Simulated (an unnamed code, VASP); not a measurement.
# Two plane-wave programs on YbOs

The input INCAR:

```
PREC = Accurate
ENCUT = 520
EDIFF = 1E-6
ISMEAR = 0
SIGMA = 0.05
LREAL = False
LASPH = True
NELM = 100
ALGO = Fast
ISIF = 2
LWAVE = False
LCHARG = False
GGA = PE
NBANDS = 23
```

File KPOINTS:

```
Automatic mesh
0
Gamma
  10 10 10
```

POSCAR

```
YbOs
1.0
    3.3545099948      0.0000000000      0.0000000000
    0.0000000000      3.3545099948      0.0000000000
    0.0000000000      0.0000000000      3.3545099948
Yb Os
1 1
Direct
    0.0000000000      0.0000000000      0.0000000000
    0.5000000000      0.5000000000      0.5000000000
```

Input for the unnamed code:

```yaml
crystal:
  lattice:
    - [3.3545099948, 0.0, 0.0]
    - [0.0, 3.3545099948, 0.0]
    - [0.0, 0.0, 3.3545099948]
  atoms:
    - { symbol: Yb, position: [0.0, 0.0, 0.0] }
    - { symbol: Os, position: [0.5, 0.5, 0.5] }
basis:
  ecutwfc: 420
  ecutrho_ratio: 4
kpoints:
  mp_grid: { grid: [10, 10, 10] }
hamiltonian:
  xc: pbe
scf:
  occupations: { method: gaussian, width: 0.05 }
output:
  forces: true
  stress: true
  eigenvalues: true
```

Alike in both runs: task single point; functional PBE; k mesh 10 × 10 × 10; occupations gaussian, width 0.05 eV; no spin polarisation.

|  | VASP | unnamed code |
| --- | --- | --- |
| version | VASP 6.6.1 | unnamed code |
| potentials or method | VASP PAW PBE potentials, release 64 (Yb, Os) | scalar-relativistic, plane waves, PAW |
| plane-wave cutoff (eV) | 520 | 420 |
| valence electrons in the cell | 32 | 40 |

```tsv
	VASP	unnamed code	unnamed code less VASP
gap on the k mesh at the Fermi level (eV)	none	none	-
pressure (GPa)	0.5	0.0	-0.50
```

A gap of «none» marks a metal or a gap that the smearing closes. With one functional, cell and mesh, what is left measures potentials, basis and numerics. VASP's potentials hold 32 valence electrons a cell and the unnamed code's 40, so a difference there can come from the potentials and not from the codes.

Spin-orbit coupling is off throughout.

Time and hardware:

|  | unnamed code | VASP |
| --- | --- | --- |
| wall time | 1.7 s | not given |
| run on | 2 threads | 1 core |
| processor | Arm Neoverse V2 | Intel Xeon Platinum 8488C (Sapphire Rapids) |
| launch command | `dft run input.yaml --threads 2 --pin off --max-ram 2662MiB --backend cpu --events-out ev --progress --plain --runs-dir out` | `mpirun -np 1 vasp_std > vasp.out` |

Each run was timed once on a host shared with other jobs, which can slow it. A run may also have computed things that aren't shown. The unnamed code was a development build. These times show the scale of the cost.
